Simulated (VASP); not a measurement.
# HC4: single point with HSE06

System: HC4, a slab with vacuum.

```
C H
1.0
     2.52225    0.00000    0.00000
     1.26113    2.18433    0.00000
     0.00000    0.00000   19.91508
C H
8 2
Direct
  0.00000 0.00000 0.33196
  0.33333 0.33333 0.35781
  0.33333 0.33333 0.43537
  0.66667 0.66667 0.46122
  0.66667 0.66667 0.53878
  0.00000 0.00000 0.56463
  0.00000 0.00000 0.64219
  0.33333 0.33333 0.66804
  0.33333 0.33333 0.72383
  0.00000 0.00000 0.27617
```

```yaml
Program: VASP 6.6.1
Task: single point
Functional: HSE06
Potentials_or_basis: VASP PAW PBE potentials, release 64 (C, H)
Cutoff: 520 eV
k_mesh: 6 × 6 × 1
Occupations: gaussian, width 0.01 eV
Spin: no spin polarisation
Dipole_correction: no
Grid_for_exact_exchange_PRECFOCK: Fast
Further_INCAR_settings: ALGO = Normal; EDIFF = 1e-07; NBANDS = 28
Share_of_exact_exchange: 0.25
Screening_parameter: 0.2079 1/Å
```

```yaml
Largest_force: 0.908 eV/Å
Band_gap_on_the_k_mesh: 3.30 eV
```

Forces on the atoms (eV/Å):
```
C    0.000  0.000  0.810
C    0.000  0.000 -0.908
C    0.000  0.000  0.013
C    0.000  0.000 -0.026
C    0.000  0.000  0.026
C    0.000  0.000 -0.013
C    0.000  0.000  0.908
C    0.000  0.000 -0.810
H    0.000  0.000 -0.364
H    0.000  0.000  0.364
```

Levels at points of the mesh, in eV from the valence-band top:
| k point | band 13 | band 14 | band 15 | band 16 | band 17 | band 18 | band 19 | band 20 | band 21 | band 22 |
| --- | --- | --- | --- | --- | --- | --- | --- | --- | --- | --- |
| (0.00, 0.00, 0.00) | -1.26 | -0.82 | -0.82 | 0.00 | 0.00 | 3.30 | 3.48 | 4.86 | 6.28 | 7.84 |
| (0.50, 0.00, 0.00) | -5.33 | -5.04 | -4.15 | -3.39 | -3.15 | 6.47 | 6.66 | 7.40 | 8.04 | 8.68 |

It took 27 min on 1 thread of Intel Xeon 8481C, on a shared host, peak memory 0.35 GiB.

Caveat: the k points lie up to 0.48 Å⁻¹ apart; there is no dipole correction, which matters where the two faces differ; the PAW data sets were made with another functional, which shifts forces and pressure a little.
